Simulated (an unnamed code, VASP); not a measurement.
# MgSe: VASP beside the unnamed code

INCAR

```
PREC = Accurate ; ENCUT = 600
EDIFF = 1E-6 ; ISMEAR = 0
SIGMA = 0.1 ; LREAL = F
LASPH = T ; NELM = 120
ALGO = Normal ; ISIF = 2
LWAVE = F ; LCHARG = F
GGA = PS ; NBANDS = 11
GGA_COMPAT = F
```

KPOINTS

```
Automatic mesh
0
Gamma
  6 6 6
```

File POSCAR:

```
MgSe
1.0
    0.0000000000      2.9550000000      2.9550000000
    2.9550000000      0.0000000000      2.9550000000
    2.9550000000      2.9550000000      0.0000000000
Mg Se
1 1
Direct
    0.0000000000      0.0000000000      0.0000000000
    0.2500000000      0.2500000000      0.2500000000
```

Input for the unnamed code:

```yaml
crystal:
  lattice:
    - [0.0, 2.955, 2.955]
    - [2.955, 0.0, 2.955]
    - [2.955, 2.955, 0.0]
  atoms:
    - { symbol: Mg, position: [0.0, 0.0, 0.0] }
    - { symbol: Se, position: [0.25, 0.25, 0.25] }
basis:
  ecutwfc: 420
kpoints:
  mp_grid: { grid: [6, 6, 6] }
hamiltonian:
  xc: pbesol
  pseudopotentials: { kind: paw, paw: { folder: soft_1 } }
scf:
  occupations: { method: gaussian, width: 0.1 }
output:
  forces: true
  stress: true
  eigenvalues: true
```

Alike in both runs: task single point; functional PBEsol; k mesh 6 × 6 × 6; occupations gaussian, width 0.1 eV; no spin polarisation.

```csv
,VASP,unnamed code
version,VASP 6.6.1,unnamed code
potentials or method,"VASP PAW PBE potentials, release 64 (Mg, Se), cutoff 600 eV","scalar-relativistic, plane waves, PAW"
valence electrons in the cell,8,26
```

|  | VASP | unnamed code | unnamed code less VASP |
| --- | --- | --- | --- |
| gap on the k mesh at the Fermi level (eV) | 2.58 | 2.58 | -0.003 |
| least direct gap on the mesh (eV) | 2.58 | 2.58 | -0.003 |
| pressure (GPa) | 0.7 | 0.7 | -0.01 |

VASP's potentials were made for PBE, not for PBEsol, and the unnamed code warns of the same on its side. VASP's potentials hold 8 valence electrons a cell and the unnamed code's 26, so a difference there can come from the potentials and not from the codes.

Cost of the runs:

|  | VASP | unnamed code |
| --- | --- | --- |
| wall time | not given | 0.27 s |
| run on | 1 core | 4 threads |
| processor | Intel Xeon 8259CL | AMD EPYC 9R45 (Zen 5) |
| launch command | `mpirun -np 1 vasp_std > vasp.out` | `dft run input.yaml --threads 4 --pin off --max-ram 10240MiB --backend cpu --events-out ev --progress --plain --runs-dir out` |

Each run was timed once on a host shared with other jobs, which can slow it. A run may also have computed things that aren't shown. The unnamed code was a development build.
